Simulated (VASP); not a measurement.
Input of a VASP 6.6.1 run:

INCAR

```
  PREC = Accurate
  ENCUT = 520
  EDIFF = 1E-6
  ISMEAR = 0
  SIGMA = 0.1
  LREAL = Auto
  LASPH = True
  NELM = 80
  ALGO = Fast
  ISIF = 2
  LWAVE = False
  LCHARG = False
  LDIPOL = True
  IDIPOL = 3
  DIPOL = 0.5 0.5 0.378
  GGA = PE
  IVDW = 12
  NBANDS = 78
```

File KPOINTS:

```
Automatic mesh
0
Gamma
  6 6 1
```

The input POSCAR:

```
Al36H
1.0
    5.6288445221      0.0000000000      0.0000000000
   -2.8144222610      4.8747223501      0.0000000000
    0.0000000000      0.0000000000     35.8073562139
Al H
36 1
Direct
    0.1666666667      0.3333333333      0.1117088895
    0.1666666667      0.8333333333      0.1117088895
    0.6666666667      0.3333333333      0.1117088895
    0.6666666667      0.8333333333      0.1117088895
    0.0000000000      0.0000000000      0.1762280837
    0.0000000000      0.5000000000      0.1762280837
    0.5000000000      0.0000000000      0.1762280837
    0.5000000000      0.5000000000      0.1762280837
    0.3333333333      0.1666666667      0.2407472780
    0.3333333333      0.6666666667      0.2407472780
    0.8333333333      0.1666666667      0.2407472780
    0.8333333333      0.6666666667      0.2407472780
    0.0000000000      0.0000000000      0.3052664723
    0.0000000000      0.5000000000      0.3052664723
    0.5000000000      0.0000000000      0.3052664723
    0.5000000000      0.5000000000      0.3052664723
    0.1666666667      0.3333333333      0.3692823671
    0.1666666667      0.8333333333      0.3692823671
    0.6666666667      0.3333333333      0.3692823671
    0.6666666667      0.8333333333      0.3692823671
    0.0000000000      0.0000000000      0.4332765596
    0.0000000000      0.5000000000      0.4332765596
    0.5000000000      0.0000000000      0.4332765596
    0.5000000000      0.5000000000      0.4332765596
    0.3333333333      0.1666666667      0.4981718464
    0.3333333333      0.6666666667      0.4981718464
    0.8333333333      0.1666666667      0.4981718464
    0.8333333333      0.6666666667      0.4981718464
    0.0000000000      0.0000000000      0.5626837009
    0.0000000000      0.5000000000      0.5626837009
    0.5000000000      0.0000000000      0.5626837009
    0.5000000000      0.5000000000      0.5626837009
    0.1666666667      0.3333333333      0.6285679423
    0.1666666667      0.8333333333      0.6285679423
    0.6666666667      0.3333333333      0.6285679423
    0.6666666667      0.8333333333      0.6285679423
    0.1666666667      0.4166666667      0.6983859982
```

Potentials or basis: VASP PAW PBE potentials, release 64 (Al, H).

Launch:

```console
$ cat potpaw_PBE.64/Al/POTCAR potpaw_PBE.64/H/POTCAR > POTCAR
$ mpirun -np 1 vasp_std > vasp.out
```

**Question.** What does it give for the dispersion energy per atom?

**Answer.** -0.305 eV.

**Question.** What does it give for the band gap on the k mesh?

**Answer.** Zero (an odd number of electrons rules out a gap without spin polarisation).

Forces in eV/Å, atoms in the order of the input:
```
Al  -0.007  0.011 -0.111
Al   0.004 -0.014 -0.103
Al   0.008  0.008 -0.101
Al  -0.005 -0.005 -0.104
Al  -0.002  0.048  0.111
Al   0.049 -0.020  0.096
Al   0.003 -0.011  0.134
Al  -0.049 -0.018  0.107
Al  -0.019  0.015 -0.023
Al  -0.007 -0.031 -0.023
Al   0.019  0.022 -0.021
Al   0.007 -0.009 -0.022
Al  -0.005  0.014  0.011
Al   0.026 -0.004  0.036
Al   0.005 -0.012 -0.010
Al  -0.024  0.002  0.022
Al  -0.009  0.015  0.037
Al   0.005 -0.017 -0.007
Al   0.009  0.007 -0.016
Al  -0.002 -0.007 -0.004
Al  -0.007  0.033  0.008
Al   0.040 -0.016 -0.001
Al   0.002 -0.006  0.074
Al  -0.041 -0.008  0.009
Al   0.004  0.003 -0.010
Al  -0.003 -0.009 -0.048
Al   0.003  0.008 -0.028
Al  -0.004  0.012  0.029
Al   0.004 -0.024 -0.015
Al  -0.003  0.002  0.041
Al  -0.018  0.021 -0.050
Al   0.012  0.000  0.008
Al  -0.095  0.152  1.502
Al   0.008  0.014  0.040
Al  -0.006 -0.028  0.006
Al   0.004  0.018 -0.010
H    0.097 -0.164 -1.564
```

Cost: the PBE+D3(BJ) single point behind this (37 atoms in its input) took 58 min on one MPI rank of virtual AMD Turin. The host was shared, so the time is rough.
